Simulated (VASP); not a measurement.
# Sn (Fd-3m) in VASP: further runs, part 2 of 2

VASP 6.6.1. Earlier steps stand in the parts before.

**5. Single point, r2SCAN**

Contents of POSCAR:

```
Sn
1.0
    0.0000000000      3.2840539893      3.2840539893
    3.2840539893      0.0000000000      3.2840539893
    3.2840539893      3.2840539893      0.0000000000
Sn
2
Direct
    0.5000000000      0.5000000000      0.5000000000
    0.7500000000      0.7500000000      0.7500000000
```

Contents of INCAR.step1:

```
PREC = Accurate ; ENCUT = 520
ISMEAR = 1 ; SIGMA = 1.0
LREAL = F ; LASPH = T
NELM = 100 ; NBANDS = 21
GGA = PE ; ALGO = Normal
EDIFF = 1E-4 ; LWAVE = T
LCHARG = F
```

Contents of INCAR.step2:

```
PREC = Accurate ; ENCUT = 520
EDIFF = 1E-6 ; ISMEAR = 1
SIGMA = 1.0 ; LREAL = F
LASPH = T ; NELM = 100
ALGO = Normal ; ISIF = 2
LWAVE = F ; LCHARG = F
METAGGA = R2SCAN ; LMIXTAU = T
NBANDS = 21 ; ISTART = 1
```

Contents of KPOINTS:

```
Automatic mesh
0
Gamma
  8 8 8
```

Potentials or basis: VASP PAW PBE potentials, release 64 (Sn_d).

Launch:

```sh
cat potpaw_PBE.64/Sn_d/POTCAR > POTCAR
cp INCAR.step1 INCAR
mpirun -np 1 vasp_std > vasp.out
cp INCAR.step2 INCAR
mpirun -np 1 vasp_std > vasp.out
```

OUTCAR:

```text
PREC = Accurate
   ENCUT = 520
   EDIFF = 1E-6
   ISMEAR = 1
   LREAL = F
   LASPH = T
   NELM = 100
   ISIF = 2
   METAGGA = R2SCAN
   ISTART = 1

 ion  position               nearest neighbor table
   1  0.500  0.500  0.500-   2 2.84   2 2.84   2 2.84   2 2.84
   2  0.750  0.750  0.750-   1 2.84   1 2.84   1 2.84   1 2.84

  LATTYP: Found a face centered cubic cell.
 ALAT       =     6.5681079786

  Lattice vectors:

 A1 = (   0.0000000000,   3.2840539893,   3.2840539893)
 A2 = (   3.2840539893,   0.0000000000,   3.2840539893)
 A3 = (   3.2840539893,   3.2840539893,   0.0000000000)

Analysis of symmetry for initial positions (statically):
=====================================================================
 Subroutine PRICEL returns:
 Original cell was already a primitive cell.

 Routine SETGRP: Setting up the symmetry group for a
 face centered cubic supercell.

 Subroutine GETGRP returns: Found 48 space group operations
 (whereof 24 operations were pure point group operations)
 out of a pool of 48 trial point group operations.

The static configuration has the point symmetry T_d .
 The point group associated with its full space group is O_h .

Analysis of symmetry for dynamics (positions and initial velocities):
=====================================================================
 Subroutine PRICEL returns:
 Original cell was already a primitive cell.

 Routine SETGRP: Setting up the symmetry group for a
 face centered cubic supercell.

 Subroutine GETGRP returns: Found 48 space group operations
 (whereof 24 operations were pure point group operations)
 out of a pool of 48 trial point group operations.

The dynamic configuration has the point symmetry T_d .
 The point group associated with its full space group is O_h .

 Subroutine INISYM returns: Found 48 space group operations
 (whereof 24 operations are pure point group operations),
 and found     1 'primitive' translations

[... 110 lines left out ...]
   EFERMI_NEDOS =   21; number of points for ismear=-14 and -15
   IALGO  =     38    algorithm
   IMIX   =      4    mixing-type and parameters
     AMIX     =   0.40;   BMIX     =  1.00
     AMIX_MAG =   1.60;   BMIX_MAG =  1.00
  volume/ion in A,a.u.               =      35.42       239.02
  Fermi-wavevector in a.u.,A,eV,Ry     =   1.201454  2.270419 19.639904  1.443492
  Thomas-Fermi vector in A             =   2.337263
   LORBIT       =      0    0 simple, 1 ext, 2 COOP (PROOUT), +10 PAW based schemes
   METAGGA = R2SCAN    functional components
   LHFCALC =     F    Hartree Fock is set to
   AEXX    =    0.0000 exact exchange contribution
   IVDW    =     0    specifies the selected vdW correction
   LEPSILON=     F    determine dielectric tensor
   LRPA    =     F    only Hartree local field effects (RPA)
 non-spin polarized calculation
 Methfessel and Paxton  Order N= 1 SIGMA  =   1.00
  energy-cutoff  :      520.00
  volume of cell :       70.84
 maximum number of plane-waves:      1924
   NGX = 17   NGY = 17   NGZ = 17

 number of electron      27.9999984 magnetization

 Free energy of the ion-electron system (eV)
  ---------------------------------------------------
  ext. energy  EPLUGINS =         0.00000000
  ---------------------------------------------------
  free energy    TOTEN  =       -49.45119427 eV

  energy without entropy =      -49.58961480  energy(sigma->0) =      -49.49733445

 E-fermi :   5.2975     XC(G=0):  -9.4198

 val. band max:        5.2665969928   @ k =   0.5000   0.0000   0.0000
 cond. band min:       5.3632377218   @ k =   0.3750   0.0000   0.0000
 fundamental gap:      0.0966407290
 Fermi energy:         5.2974921149

 k-point     1 :       0.0000    0.0000    0.0000
  band No.  band energies     occupation
      1     -17.1262      2.00000
      2     -17.1262      2.00000
      3     -17.1262      2.00000
      4     -17.0647      2.00000
      5     -17.0647      2.00000
      6     -16.7702      2.00000
[... 565 lines left out ...]
     20      14.1332     -0.00000
     21      14.6010     -0.00000

 [... further k-points ...]

------------------------ aborting loop because EDIFF is reached ----------------------------------------

  FORCE on cell =-STRESS in cart. coord.  units (eV):
  Direction    XX          YY          ZZ          XY          YZ          ZX
  --------------------------------------------------------------------------------------
  -------------------------------------------------------------------------------------
  Total       -0.0728074     -0.0728074     -0.0728074      0.0000000      0.0000000     -0.0000000
  in kB       -1.6467414     -1.6467414     -1.6467414      0.0000000      0.0000000     -0.0000000
  external PRESSURE =      -1.6467414 kB  Pullay stress =       0.0000000 kB

 VOLUME and BASIS-vectors are now :
 -----------------------------------------------------------------------------
  energy-cutoff  :      520.00
  volume of cell :       70.84
      direct lattice vectors                 reciprocal lattice vectors
     0.000000000  3.284053989  3.284053989    -0.152250847  0.152250847  0.152250847
     3.284053989  0.000000000  3.284053989     0.152250847 -0.152250847  0.152250847
     3.284053989  3.284053989  0.000000000     0.152250847  0.152250847 -0.152250847

 POSITION                                       TOTAL-FORCE (eV/Angst)
 -----------------------------------------------------------------------------------
      3.28405      3.28405      3.28405         0.000000      0.000000      0.000000
      4.92608      4.92608      4.92608        -0.000000     -0.000000     -0.000000
 -----------------------------------------------------------------------------------
    total drift:                                0.000000      0.000000      0.000000

  FREE ENERGIE OF THE ION-ELECTRON SYSTEM (eV)
  ---------------------------------------------------
  free  energy   TOTEN  =       -49.4511942725 eV

  energy  without entropy=      -49.5896147980  energy(sigma->0) =      -49.49733445
```

OUTCAR.step1:

```text
PREC = Accurate
   ENCUT = 520
   ISMEAR = 1
   LREAL = F
   LASPH = T
[... 798 lines left out ...]
 -----------------------------------------------------------------------------------
      3.28405      3.28405      3.28405         0.000000      0.000000      0.000000
      4.92608      4.92608      4.92608        -0.000000     -0.000000     -0.000000
 -----------------------------------------------------------------------------------
    total drift:                                0.000000      0.000000      0.000000

  FREE ENERGIE OF THE ION-ELECTRON SYSTEM (eV)
  ---------------------------------------------------
  free  energy   TOTEN  =        -7.6297798074 eV

  energy  without entropy=       -7.7804494291  energy(sigma->0) =       -7.68000301
```

Wall time 1.7 min (1 thread of Intel Xeon Platinum 8259CL at 2.50GHz (Skylake/Cascade Lake), shared host); peak memory 0.22 GiB.

Results:

| Item | Value |
| --- | --- |
| Free energy | -49.4512 eV |
| Pressure | -0.2 GPa |
| Band gap on the k mesh | zero (filled and empty bands touch) |

Caveat: so wide a smearing shifts energies and pressures; the PAW data sets were made with another functional, which shifts forces and pressure a little; spin-orbit coupling is left out, which moves the levels of the heavy elements.

**6. Single point, r2SCAN**

POSCAR is that of step 5.

Contents of INCAR.step1:

```
SYSTEM = Sn
PREC = Accurate
ENCUT = 520
ISMEAR = 1
SIGMA = 0.1
LREAL = .FALSE.
LASPH = .TRUE.
NELM = 60
NBANDS = 21
GGA = PE
ALGO = Normal
EDIFF = 1E-4
LWAVE = .TRUE.
LCHARG = .FALSE.
```

Contents of INCAR.step2:

```
SYSTEM = Sn
PREC = Accurate
ENCUT = 520
EDIFF = 1E-7
ISMEAR = 1
SIGMA = 0.1
LREAL = .FALSE.
LASPH = .TRUE.
NELM = 60
ALGO = Normal
ISIF = 2
LWAVE = .FALSE.
LCHARG = .FALSE.
METAGGA = R2SCAN
LMIXTAU = .TRUE.
NBANDS = 21
ISTART = 1
```

Contents of KPOINTS:

```
Automatic mesh
0
G
  8 8 8
  0 0 0
```

Potentials or basis: VASP PAW PBE potentials, release 64 (Sn_d).

Launch:

```sh
cat potpaw_PBE.64/Sn_d/POTCAR > POTCAR
cp INCAR.step1 INCAR
mpirun -np 1 vasp_std > vasp.out
cp INCAR.step2 INCAR
mpirun -np 1 vasp_std > vasp.out
```

Run time: 1.9 min. Hardware: 1 thread of Intel Xeon Platinum 8259CL at 2.50GHz (Skylake/Cascade Lake), shared host; peak memory 0.22 GiB.

It converged, with:

| Item | Value |
| --- | --- |
| Free energy | -49.4879 eV |
| Pressure | -0.1 GPa |
| Band gap on the k mesh | zero (filled and empty bands touch) |

Levels at points of the mesh, in eV from the Fermi level:
| k point | band 11 | band 12 | band 13 | band 14 | band 15 | band 16 | band 17 | band 18 |
| --- | --- | --- | --- | --- | --- | --- | --- | --- |
| (0.00, 0.00, 0.00) | -10.90 | -0.64 | -0.01 | -0.01 | -0.01 | 2.21 | 2.21 | 2.21 |
| (0.50, 0.00, 0.00) | -9.25 | -6.47 | -1.23 | -1.23 | 0.05 | 3.34 | 3.34 | 5.95 |
| (0.50, 0.50, 0.00) | -7.75 | -7.75 | -2.57 | -2.57 | 0.94 | 0.94 | 7.91 | 7.91 |

Caveat: the PAW data sets were made with another functional, which shifts forces and pressure a little; spin-orbit coupling is left out, which moves the levels of the heavy elements.

**7. The runs side by side**

| smearing | gap on the mesh (eV) | pressure (GPa) |
| --- | --- | --- |
| methfessel-paxton 0.2 eV | none | -0.1 |
| methfessel-paxton 0.3 eV | none | -0.1 |
| methfessel-paxton 0.6 eV | none | -0.1 |
| methfessel-paxton 1 eV | none | -0.2 |
| methfessel-paxton 0.1 eV | none | -0.1 |

Alike in all rows: task single point; level r2SCAN; potentials or basis VASP PAW PBE potentials, release 64 (Sn_d); no spin polarisation; cell as given; k mesh 8 × 8 × 8; cutoff (eV) 520.

Caveats: the PAW data sets were made with another functional, which shifts forces and pressure a little; spin-orbit coupling is left out, which moves the levels of the heavy elements; so wide a smearing shifts energies and pressures (at least some runs).

Total energies depend on the potentials used, so only differences within one code and one set of settings carry meaning.

The gap in the log of VASP goes by the Fermi energy; the results here count the filled bands.